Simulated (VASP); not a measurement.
# SiH24C40 in VASP: further runs, part 2 of 2

VASP 6.6.1.

## (3) Single point, LDA

INCAR reads:

```
PREC     = Accurate       # precision mode
ENCUT    = 520            # plane-wave cutoff, eV
EDIFF    = 1E-6           # SCF threshold, eV
ISMEAR   = -1             # smearing method
SIGMA    = 0.02           # smearing width, eV
LREAL    = Auto         
LASPH    = True           # aspherical terms in the spheres
NELM     = 120            # most SCF steps
ALGO     = Normal         # electronic algorithm
ISIF     = 2              # what is computed and relaxed
LWAVE    = False          # write WAVECAR
LCHARG   = False          # write CHGCAR
NBANDS   = 132            # bands
GGA_COMPAT= False        
NELMDL   = -8
```

KPOINTS reads:

```
Automatic mesh
0
Gamma
  2 1 1
```

POSCAR reads:

```
SiH24C40
1.0
    5.0487420000      0.0000000000      0.0000000000
    0.0000000000     10.0974850000      0.0000000000
    0.0000000000      0.0000000000     18.1955610000
H C Si
24 40 1
Direct
    0.4277867635      0.0000000000      0.0549585143
    0.0722132365      0.0000000000      0.0549585143
    0.9277867635      0.0000000000      0.0549585143
    0.5722132365      0.0000000000      0.0549585143
    0.4277867635      0.2499999752      0.0549585143
    0.0722132365      0.2499999752      0.0549585143
    0.9277867635      0.2499999752      0.0549585143
    0.5722132365      0.2499999752      0.0549585143
    0.4277867635      0.5000000495      0.0549585143
    0.0722132365      0.5000000495      0.0549585143
    0.9277867635      0.5000000495      0.0549585143
    0.5722132365      0.5000000495      0.0549585143
    0.4277867635      0.7500000248      0.0549585143
    0.0722132365      0.7500000248      0.0549585143
    0.9277867635      0.7500000248      0.0549585143
    0.5722132365      0.7500000248      0.0549585143
    0.2523347400      0.2519025282      0.3353195321
    0.7471360192      0.2518590520      0.3353112883
    0.2504839820      0.5013822749      0.3358357569
    0.7494748197      0.5013346393      0.3358352073
    0.2471786041      0.7453365863      0.3363094988
    0.7529578655      0.7452243801      0.3363028488
    0.4987398841      1.0975808332      0.4232424051
    0.4986978935      0.8656619941      0.3914727883
    0.2499999010      0.0000000000      0.0898405935
    0.7499999010      0.0000000000      0.0898405935
    0.2499999010      0.2499999752      0.0898405935
    0.7499999010      0.2499999752      0.0898405935
    0.2499999010      0.5000000495      0.0898405935
    0.7499999010      0.5000000495      0.0898405935
    0.2499999010      0.7500000248      0.0898405935
    0.7499999010      0.7500000248      0.0898405935
    0.2499999010      0.1250000371      0.1388910185
    0.7499999010      0.1250000371      0.1388910185
    0.2499999010      0.3750000124      0.1388910185
    0.7499999010      0.3750000124      0.1388910185
    0.2499999010      0.6249999876      0.1388910185
    0.7499999010      0.6249999876      0.1388910185
    0.2499999010      0.8749999629      0.1388910185
    0.7499999010      0.8749999629      0.1388910185
   -0.0000126764      0.1234275664      0.1850087502
    0.4999061152      0.1266877841      0.1820652301
    0.0000093092      0.3746077365      0.1908193982
    0.4999841545      0.3756070942      0.1905891223
    0.0000043575      0.6244845127      0.1832944859
    0.5000011884      0.6252739172      0.1834124268
    0.0000021788      0.8742024375      0.1923254798
    0.4999821738      0.8755379186      0.1902448075
   -0.0002218374      0.0066276900      0.2410899010
    0.4998239165      0.0112182390      0.2323691476
   -0.0001097303      0.2408797834      0.2363951296
    0.4998661053      0.2427860007      0.2354463817
    0.0000007923      0.5078572536      0.2360931328
    0.4999869274      0.5085231620      0.2360280071
    0.0000049517      0.7401522260      0.2363303335
    0.5000099035      0.7414905791      0.2366740987
    0.2586359137      0.0453214835      0.2823162199
    0.7408556429      0.0453131646      0.2823221004
    0.2516912134      0.2072201147      0.2798452326
    0.7479651367      0.2072093199      0.2798333066
    0.2500504086      0.5439951632      0.2799347050
    0.7499303787      0.5439597088      0.2799308029
    0.2493337944      0.7040450172      0.2802779755
    0.7506929449      0.7040010458      0.2802604987
    0.4997173553      1.0023973296      0.3596385954
```

Potentials or basis: VASP PAW LDA potentials, release 64 (H, C, Si).

Command:

```
$ cat potpaw_LDA.64/H/POTCAR potpaw_LDA.64/C/POTCAR potpaw_LDA.64/Si/POTCAR > POTCAR
$ mpirun -np 1 vasp_std > vasp.out
```

OUTCAR:

```text
PREC = Accurate
   ENCUT = 520
   EDIFF = 1E-6
   ISMEAR = -1
   LREAL = Auto
   LASPH = True
   NELM = 120
   ISIF = 2
   NELMDL = -8

 ion  position               nearest neighbor table
   1  0.428  0.000  0.055-   4 0.73  25 1.10
   2  0.072  0.000  0.055-   3 0.73  25 1.10
   3  0.928  0.000  0.055-   2 0.73  26 1.10
   4  0.572  0.000  0.055-   1 0.73  26 1.10
   5  0.428  0.250  0.055-   8 0.73  27 1.10
   6  0.072  0.250  0.055-   7 0.73  27 1.10
[... 8 lines left out ...]
  15  0.928  0.750  0.055-  14 0.73  32 1.10
  16  0.572  0.750  0.055-  13 0.73  32 1.10
[... 570 lines left out ...]
  Total      125.8127916    -30.1226973    -10.5858783     -0.0119138     -0.0318262      0.1063235
  in kB      217.3069100    -52.0286545    -18.2841861     -0.0205778     -0.0549710      0.1836446
  external PRESSURE =      48.9980231 kB  Pullay stress =       0.0000000 kB

 VOLUME and BASIS-vectors are now :
 -----------------------------------------------------------------------------
  energy-cutoff  :      520.00
  volume of cell :      927.60
      direct lattice vectors                 reciprocal lattice vectors
     5.048742000  0.000000000  0.000000000     0.198069143  0.000000000  0.000000000
     0.000000000 10.097485000  0.000000000     0.000000000  0.099034562  0.000000000
     0.000000000  0.000000000 18.195561000     0.000000000  0.000000000  0.054958459

 POSITION                                       TOTAL-FORCE (eV/Angst)
 -----------------------------------------------------------------------------------
      2.15978      0.00000      1.00000        -9.039703     -0.051883      0.079230
      0.36459      0.00000      1.00000         9.045268     -0.038421      0.083401
      4.68416      0.00000      1.00000        -9.045352     -0.038234      0.083313
      2.88896      0.00000      1.00000         9.040004     -0.052075      0.079002
      2.15978      2.52437      1.00000        -9.044854      0.004974      0.104416
      0.36459      2.52437      1.00000         9.042796      0.077032      0.058100
[... 57 lines left out ...]
      3.79006      7.10864      5.09950        -0.004119      0.006795      0.024283
      2.52294      0.02421      6.54383        -0.019462     -0.019098      0.019453
 -----------------------------------------------------------------------------------
    total drift:                                0.001269     -0.000174      0.028049

  FREE ENERGIE OF THE ION-ELECTRON SYSTEM (eV)
  ---------------------------------------------------
  free  energy   TOTEN  =      -465.6345600858 eV

  energy  without entropy=     -465.6345600858  energy(sigma->0) =     -465.63456009
```

It took 15 min on 1 thread of Oxide Virtual Turin-like, shared host; peak memory 0.7 GiB.

Results:

| Item | Value |
| --- | --- |
| Free energy | -465.6346 eV |
| Largest force | 9.048 eV/Å |
| Band gap on the k mesh | 2.13 eV |

Forces in eV/Å, atoms in the order of the input:
```
H   -9.040 -0.052  0.079
H    9.045 -0.038  0.083
H   -9.045 -0.038  0.083
H    9.040 -0.052  0.079
H   -9.045  0.005  0.104
H    9.043  0.077  0.058
H   -9.043  0.077  0.058
H    9.045  0.005  0.104
H   -9.048 -0.054  0.082
H    9.044 -0.036  0.081
H   -9.044 -0.036  0.082
H    9.048 -0.054  0.082
H   -9.042  0.059  0.090
H    9.043  0.042  0.074
H   -9.043  0.042  0.074
H    9.042  0.058  0.090
H    0.002  0.019  0.042
H    0.004  0.022  0.043
H    0.001 -0.020  0.047
H    0.000 -0.018  0.044
H   -0.001  0.018  0.047
H   -0.002  0.023  0.050
H    0.009  0.018  0.009
H    0.010 -0.007  0.008
C   -0.079 -0.141  1.393
C    0.078 -0.140  1.393
C   -0.231  0.151  1.355
C    0.229  0.150  1.355
C   -0.004 -0.138  1.330
C    0.003 -0.138  1.331
C   -0.083  0.136  1.387
C    0.081  0.136  1.387
C   -0.376 -0.054 -3.346
C    0.359 -0.052 -3.342
C   -0.019  0.016  0.045
C    0.018  0.017  0.046
C    0.013 -0.005 -3.412
C   -0.012 -0.004 -3.411
C   -0.109  0.040  0.293
C    0.107  0.040  0.292
C   -0.016 -0.010 -0.021
C    0.014  0.008 -0.032
C   -0.006 -0.006  0.010
C   -0.003 -0.003  0.009
C    0.001  0.005 -0.012
C   -0.001  0.001 -0.022
C   -0.010  0.010  0.010
C   -0.001 -0.006  0.023
C    0.015 -0.028  0.012
C   -0.001 -0.036  0.003
C    0.000  0.041  0.008
C    0.002  0.045  0.002
C    0.000 -0.040  0.014
C    0.000 -0.046  0.013
C    0.002  0.038  0.008
C   -0.001  0.045  0.001
C   -0.017 -0.028  0.055
C    0.039 -0.028  0.055
C   -0.003 -0.004  0.026
C    0.007  0.000  0.029
C    0.000 -0.011  0.029
C    0.002 -0.009  0.028
C    0.003  0.000  0.014
C   -0.004  0.007  0.024
Si  -0.019 -0.019  0.019
```

Caveat: the k points lie up to 0.62 Å⁻¹ apart; there is no dipole correction, which matters where the two faces differ.
